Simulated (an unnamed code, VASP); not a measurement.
# Sc5Te in VASP and in the unnamed code

```
Sc Te
1.0
     3.77801    0.00000    0.00000
     0.00000    3.77801    0.00000
     0.00000    0.00000   10.07288
Sc Te
5 1
Direct
  0.50000 0.50000 0.33206
  0.50000 0.50000 0.66794
  0.00000 0.00000 0.15687
  0.00000 0.00000 0.84313
  0.00000 0.00000 0.50000
  0.50000 0.50000 0.00000
```

Change from the starting cell: species swapped into the Hf5Pb type (P4/mmm, No. 123).

Alike in both runs: functional PBE; k mesh 6 × 6 × 2; occupations gaussian, width 0.1 eV; no spin polarisation.

The unnamed code relaxed the structure, and its values are those at the end. VASP's run is a single point on that final structure, the one shown.

|  | VASP | unnamed code |
| --- | --- | --- |
| version | VASP 6.6.1 | unnamed code |
| potentials or method | VASP PAW PBE potentials, release 64 (Sc_sv, Te) | scalar-relativistic, plane waves, PAW |
| plane-wave cutoff (eV) | 520 | 420 |
| valence electrons in the cell | 61 | 71 |

```csv
,VASP,unnamed code,unnamed code less VASP
gap on the k mesh at the Fermi level (eV),none,none,-
pressure (GPa),0.1,0.1,-0.07
rms of the force components (eV/Å),0.007,0.005,-0.0015
```

A gap of «none» marks a metal or a gap that the smearing closes. The functional is the same, so the differences come from potentials, cutoffs and numerics. VASP's potentials hold 61 valence electrons a cell and the unnamed code's 71, so a difference there can come from the potentials and not from the codes.

Spin-orbit coupling is off throughout.

Cost of the runs:

- unnamed code: 121 s of wall time on 1 thread of an Arm Neoverse V1, started by `dft run input.yaml --threads 1 --pin off --max-ram 2560MiB --backend cpu --events-out ev --progress --plain --runs-dir out`.

Each run was timed once on a shared host, so it is rough. The unnamed code's time covers its whole relaxation, of 14 steps. The unnamed code was a development build. These times show the scale of the cost.
